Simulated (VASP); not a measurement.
# GePt (Pnma) in VASP: single point with LDA

Aim: the single point of GePt with LDA.

All numbers are computed with VASP 6.6.1; they aren't measurements. Logs are shortened: lines on timing, memory, paths and dates and some standing lists are left out, and cuts for length are marked.

### 1 The cell of the first run

It takes space group Pnma (No. 62, orthorhombic). Conventional cell: a = 5.829 Å, b = 3.744 Å, c = 6.189 Å, α = 90.00°, β = 90.00°, γ = 90.00°. Ge (site symmetry m) has 6 Pt at 2.51 to 2.70 Å and 2 Ge at 3.07 Å within 3.3 Å. Within 3.3 Å of Pt (site symmetry m) lie 6 Ge at 2.51 to 2.70 Å and 4 Pt at 3.00 to 3.03 Å.

### 2 Single point, LDA

Input file POSCAR:

```
GePt
1.0
    5.8288205688      0.0000000000      0.0000000000
    0.0000000000      3.7438353985      0.0000000000
    0.0000000000      0.0000000000      6.1891711211
Ge Pt
4 4
Direct
    0.1867147560      0.2500000000      0.5874792853
    0.3132852440      0.7500000000      0.0874792853
    0.6867147560      0.2500000000      0.9125207147
    0.8132852440      0.7500000000      0.4125207147
    0.9981257959      0.2500000000      0.1929797640
    0.5018742041      0.7500000000      0.6929797640
    0.4981257959      0.2500000000      0.3070202360
    0.0018742041      0.7500000000      0.8070202360
```

Input file INCAR.step1:

```
PREC = Accurate ; ENCUT = 520
EDIFF = 1E-7 ; ISMEAR = 0
SIGMA = 0.1 ; LREAL = False
LASPH = True ; NELM = 100
ALGO = Fast ; ISIF = 2
LWAVE = False ; LCHARG = True
LMAXMIX = 4 ; GGA = CA
NBANDS = 58
```

Input file KPOINTS.step1:

```
regular mesh
0
Gamma
  6 10 6
```

Input file INCAR.step2:

```
PREC = Accurate ; ENCUT = 520
EDIFF = 1E-7 ; ISMEAR = -5
SIGMA = 0.1 ; LREAL = False
LASPH = True ; NELM = 100
ALGO = Fast ; ISIF = 2
LWAVE = False ; LCHARG = False
LMAXMIX = 4 ; GGA = CA
LORBIT = 10 ; NEDOS = 1001
ICHARG = 11
```

Input file KPOINTS.step2:

```
regular mesh
0
Gamma
  9 15 9
```

Potentials or basis: VASP PAW LDA potentials, release 64 (Ge_d, Pt).

Launch:

```sh
$ cat potpaw_LDA.64/Ge_d/POTCAR potpaw_LDA.64/Pt/POTCAR > POTCAR
$ cp INCAR.step1 INCAR
$ cp KPOINTS.step1 KPOINTS
$ mpirun -np 1 vasp_std > vasp.out
$ cp INCAR.step2 INCAR
$ cp KPOINTS.step2 KPOINTS
$ mpirun -np 1 vasp_std > vasp.out
```

OUTCAR:

```text
PREC = Accurate
   ENCUT = 520
   EDIFF = 1E-7
   ISMEAR = -5
   LREAL = False
   LASPH = True
   NELM = 100
   ISIF = 2
   GGA = CA
   LORBIT = 10
   ICHARG = 11

 ion  position               nearest neighbor table
   1  0.187  0.250  0.587-   7 2.51   8 2.55   8 2.55   5 2.68   6 2.70   6 2.70
   2  0.313  0.750  0.087-   8 2.51   7 2.55   7 2.55   6 2.68   5 2.70   5 2.70
   3  0.687  0.250  0.913-   5 2.51   6 2.55   6 2.55   7 2.68   8 2.70   8 2.70
   4  0.813  0.750  0.413-   6 2.51   5 2.55   5 2.55   8 2.68   7 2.70   7 2.70
   5  0.998  0.250  0.193-   3 2.51   4 2.55   4 2.55   1 2.68   2 2.70   2 2.70   7 3.00   7 3.00
                             8 3.03   8 3.03
   6  0.502  0.750  0.693-   4 2.51   3 2.55   3 2.55   2 2.68   1 2.70   1 2.70   8 3.00   8 3.00
                             7 3.03   7 3.03
   7  0.498  0.250  0.307-   1 2.51   2 2.55   2 2.55   3 2.68   4 2.70   4 2.70   5 3.00   5 3.00
                             6 3.03   6 3.03
   8  0.002  0.750  0.807-   2 2.51   1 2.55   1 2.55   4 2.68   3 2.70   3 2.70   6 3.00   6 3.00
                             5 3.03   5 3.03

  LATTYP: Found a simple orthorhombic cell.
 ALAT       =     3.7438353985
 B/A-ratio  =     1.5569115488
 C/A-ratio  =     1.6531632570

  Lattice vectors:

 A1 = (   0.0000000000,  -3.7438353985,   0.0000000000)
 A2 = (   5.8288205688,   0.0000000000,   0.0000000000)
 A3 = (   0.0000000000,   0.0000000000,   6.1891711211)

Analysis of symmetry for initial positions (statically):
=====================================================================
 Subroutine PRICEL returns:
 Original cell was already a primitive cell.

 Routine SETGRP: Setting up the symmetry group for a
 simple orthorhombic supercell.

 Subroutine GETGRP returns: Found  8 space group operations
 (whereof  2 operations were pure point group operations)
 out of a pool of  8 trial point group operations.

The static configuration has the point symmetry S_2 .
 The point group associated with its full space group is D_2h.

Analysis of symmetry for dynamics (positions and initial velocities):
=====================================================================
 Subroutine PRICEL returns:
 Original cell was already a primitive cell.

 Routine SETGRP: Setting up the symmetry group for a
 simple orthorhombic supercell.

 Subroutine GETGRP returns: Found  8 space group operations
 (whereof  2 operations were pure point group operations)
 out of a pool of  8 trial point group operations.

The dynamic configuration has the point symmetry S_2 .
 The point group associated with its full space group is D_2h.

 Subroutine INISYM returns: Found  8 space group operations
 (whereof  2 operations are pure point group operations),
 and found     1 'primitive' translations

----------------------------------------------------------------------------------------

                                     Primitive cell

  volume of cell :     135.0610

  direct lattice vectors                    reciprocal lattice vectors
     5.828820569  0.000000000  0.000000000     0.171561294  0.000000000  0.000000000
     0.000000000  3.743835398  0.000000000     0.000000000  0.267105760  0.000000000
     0.000000000  0.000000000  6.189171121     0.000000000  0.000000000  0.161572524

  length of vectors
     5.828820569  3.743835398  6.189171121     0.171561294  0.267105760  0.161572524

  position of ions in fractional coordinates (direct lattice)
     0.186714756  0.250000000  0.587479285
     0.313285244  0.750000000  0.087479285
     0.686714756  0.250000000  0.912520715
     0.813285244  0.750000000  0.412520715
     0.998125796  0.250000000  0.192979764
     0.501874204  0.750000000  0.692979764
     0.498125796  0.250000000  0.307020236
     0.001874204  0.750000000  0.807020236

  ion indices of the primitive-cell ions
   primitive index   ion index
                 1           1
                 2           2
                 3           3
                 4           4
                 5           5
                 6           6
                 7           7
                 8           8

----------------------------------------------------------------------------------------

 KPOINTS: regular mesh

Automatic generation of k-mesh.
 Grid dimensions read from file:
 generate k-points for:    9   15    9

 Generating k-lattice:

  Cartesian coordinates                     Fractional coordinates (reciprocal lattice)
     0.019062366  0.000000000  0.000000000     0.111111111  0.000000000  0.000000000
     0.000000000  0.017807051  0.000000000     0.000000000  0.066666667  0.000000000
     0.000000000  0.000000000  0.017952503     0.000000000  0.000000000  0.111111111

  Length of vectors
     0.019062366  0.017807051  0.017952503

  Shift w.r.t. Gamma in fractional coordinates (k-lattice)
     0.000000000  0.000000000  0.000000000

 TETIRR: Found   3598 inequivalent tetrahedra from     7290

 Subroutine IBZKPT returns following result:
 ===========================================

 Found    200 irreducible k-points:

 Following reciprocal coordinates:
            Coordinates               Weight
  0.000000  0.000000  0.000000      1.000000
  0.111111  0.000000  0.000000      2.000000
  0.222222  0.000000  0.000000      2.000000
  0.333333  0.000000  0.000000      2.000000
  0.444444  0.000000  0.000000      2.000000
  0.000000  0.066667  0.000000      2.000000
[... 16 lines left out ...]
  0.222222  0.266667  0.000000      4.000000
  0.333333  0.266667  0.000000      4.000000
 [... further k-points ...]
   k-points           NKPTS =    200   k-points in BZ     NKDIM =    200   number of bands    NBANDS=     57
   number of dos      NEDOS =   1001   number of ions     NIONS =      8
   total plane-waves  NPLWV =  64512
   dimension x,y,z NGX =    48 NGY =   28 NGZ =   48
   dimension x,y,z NGXF=    96 NGYF=   56 NGZF=   96
   ions per type =               4   4
   NGX,Y,Z   is equivalent  to a cutoff of  13.69, 12.43, 12.89 a.u.
   NGXF,Y,Z  is equivalent  to a cutoff of  27.38, 24.87, 25.79 a.u.
 SYSTEM =  unknown system
   PREC   = accura    normal or accurate (medium, high low for compatibility)
   ISTART =      0    job   : 0-new  1-cont  2-samecut
   ICHARG =     11    charge: 1-file 2-atom 10-const
   ISPIN  =      1    spin polarized calculation?
   LNONCOLLINEAR =      F non collinear calculations
   LSORBIT =      F    spin-orbit coupling
   LASPH  =      T    aspherical Exc in radial PAW
   ENCUT  =  520.0 eV  38.22 Ry    6.18 a.u.  10.84  6.96 11.51*2*pi/ulx,y,z
   NELM   =    100;   NELMIN=  2; NELMDL=  0     # of ELM steps
   EDIFF  = 0.1E-06   stopping-criterion for ELM
   LREAL  =      F    real-space projection
   EDIFFG = 0.1E-05   stopping-criterion for IOM
   NSW    =      0    number of steps for IOM
   IBRION =     -1    ionic relax: 0-MD 1-quasi-New 2-CG
   NFREE  =      0    steps in history (QN), initial steepest desc. (CG)
   ISIF   =      2    stress and relaxation
   ISYM   =      2    0-nonsym 1-usesym 2-fastsym
   POTIM  = 0.5000    time-step for ionic-motion
   TEBEG  =    0.0;   TEEND  =   0.0 temperature during run
   PSTRESS=    0.0 pullay stress
   NELECT =      96.0000    total number of electrons
   NUPDOWN=      -1.0000    fix difference up-down
   EMIN   =  10.00;   EMAX   =-10.00  energy-range for DOS
   EFERMI =   0.00;   METHOD = LEGACY
   ISMEAR =    -5;   SIGMA  =   0.10  broadening in eV -4-tet -1-fermi 0-gaus
   EFERMI_NEDOS =   21; number of points for ismear=-14 and -15
   IALGO  =     68    algorithm
   IMIX   =      4    mixing-type and parameters
     AMIX     =   0.40;   BMIX     =  1.00
     AMIX_MAG =   1.60;   BMIX_MAG =  1.00
  volume/ion in A,a.u.               =      16.88       113.93
  Fermi-wavevector in a.u.,A,eV,Ry     =   1.461017  2.760922 29.042597  2.134571
  Thomas-Fermi vector in A             =   2.577398
   LORBIT       =     10    0 simple, 1 ext, 2 COOP (PROOUT), +10 PAW based schemes
   GGA     = CA    functional components
   LHFCALC =     F    Hartree Fock is set to
   AEXX    =    0.0000 exact exchange contribution
   IVDW    =     0    specifies the selected vdW correction
   LEPSILON=     F    determine dielectric tensor
   LRPA    =     F    only Hartree local field effects (RPA)
 non-spin polarized calculation
 RMM-DIIS sequential band-by-band and
 Fermi weights with tetrahedron method with Bloechl corrections
  energy-cutoff  :      520.00
  volume of cell :      135.06
 maximum number of plane-waves:      3668
 NGX is ok and might be reduce to    48

 number of electron      95.9999965 magnetization

 Free energy of the ion-electron system (eV)
  ---------------------------------------------------
  ext. energy  EPLUGINS =         0.00000000
  ---------------------------------------------------
  free energy    TOTEN  =       -54.58662387 eV

  energy without entropy =      -54.58662387  energy(sigma->0) =      -54.58662387

 E-fermi :   8.8586     XC(G=0): -12.4758

 val. band max:        8.9237778584   @ k =   0.2222   0.0000   0.2222
 cond. band min:       8.7644402417   @ k =   0.0000   0.2000   0.3333
 fundamental gap:     -0.1593376167
 Fermi energy:         8.8586256533

 k-point     1 :       0.0000    0.0000    0.0000
  band No.  band energies     occupation
      1     -16.3091      2.00000
      2     -16.3023      2.00000
      3     -16.3016      2.00000
      4     -16.2986      2.00000
      5     -16.2886      2.00000
      6     -16.2782      2.00000
[... 1429 lines left out ...]
     56      13.1831      0.00000
     57      14.0897      0.00000

 [... further k-points ...]

------------------------ aborting loop because EDIFF is reached ----------------------------------------

  FORCE on cell =-STRESS in cart. coord.  units (eV):
  Direction    XX          YY          ZZ          XY          YZ          ZX
  --------------------------------------------------------------------------------------
  -------------------------------------------------------------------------------------
  Total       -8.3824914     -7.7196172     -8.2842867      0.0000000      0.0000000      0.0000000
  in kB      -99.4383189    -91.5748935    -98.2733544      0.0000000      0.0000000      0.0000000
  external PRESSURE =     -96.4288556 kB  Pullay stress =       0.0000000 kB

 VOLUME and BASIS-vectors are now :
 -----------------------------------------------------------------------------
  energy-cutoff  :      520.00
  volume of cell :      135.06
      direct lattice vectors                 reciprocal lattice vectors
     5.828820569  0.000000000  0.000000000     0.171561294  0.000000000  0.000000000
     0.000000000  3.743835398  0.000000000     0.000000000  0.267105760  0.000000000
     0.000000000  0.000000000  6.189171121     0.000000000  0.000000000  0.161572524

 POSITION                                       TOTAL-FORCE (eV/Angst)
 -----------------------------------------------------------------------------------
      1.08833      0.93596      3.63601         0.113216      0.000000     -0.003389
      1.82608      2.80788      0.54142        -0.113216     -0.000000     -0.003389
      4.00274      0.93596      5.64775         0.113216     -0.000000      0.003389
      4.74049      2.80788      2.55316        -0.113216     -0.000000      0.003389
      5.81790      0.93596      1.19438        -0.084660     -0.000000      0.003416
      2.92533      2.80788      4.28897         0.084660     -0.000000      0.003416
      2.90349      0.93596      1.90020        -0.084660      0.000000     -0.003416
      0.01092      2.80788      4.99479         0.084660     -0.000000     -0.003416
 -----------------------------------------------------------------------------------
    total drift:                                0.000000      0.000000     -0.000000

  FREE ENERGIE OF THE ION-ELECTRON SYSTEM (eV)
  ---------------------------------------------------
  free  energy   TOTEN  =       -54.5866238681 eV

  energy  without entropy=      -54.5866238681  energy(sigma->0) =      -54.58662387

 total charge

# of ion       s       p       d       tot
------------------------------------------
    1        1.140   1.104  10.084  12.328
    2        1.140   1.104  10.084  12.328
    3        1.140   1.104  10.084  12.328
    4        1.140   1.104  10.084  12.328
    5        0.644   0.573   8.159   9.376
    6        0.644   0.573   8.159   9.376
    7        0.644   0.573   8.159   9.376
    8        0.644   0.573   8.159   9.376
--------------------------------------------------
tot          7.139   6.708  72.971  86.819
```

Wall time 42 min (1 thread of Oxide Virtual Turin-like, shared host); peak memory 1 GiB.

Results:

```
Valence electrons inside the program's atomic spheres : Ge 12.33; Pt 9.38
```

Levels at points of the mesh, in eV from the Fermi level:
```
           k point  band 44  band 45  band 46  band 47  band 48  band 49  band 50  band 51  band 52  band 53
(0.00, 0.00, 0.00)    -2.55    -2.37    -1.38    -1.28    -0.90     0.64     0.73     2.94     3.16     3.30
```

Caveat: spin-orbit coupling is left out, which moves the levels of the heavy elements.
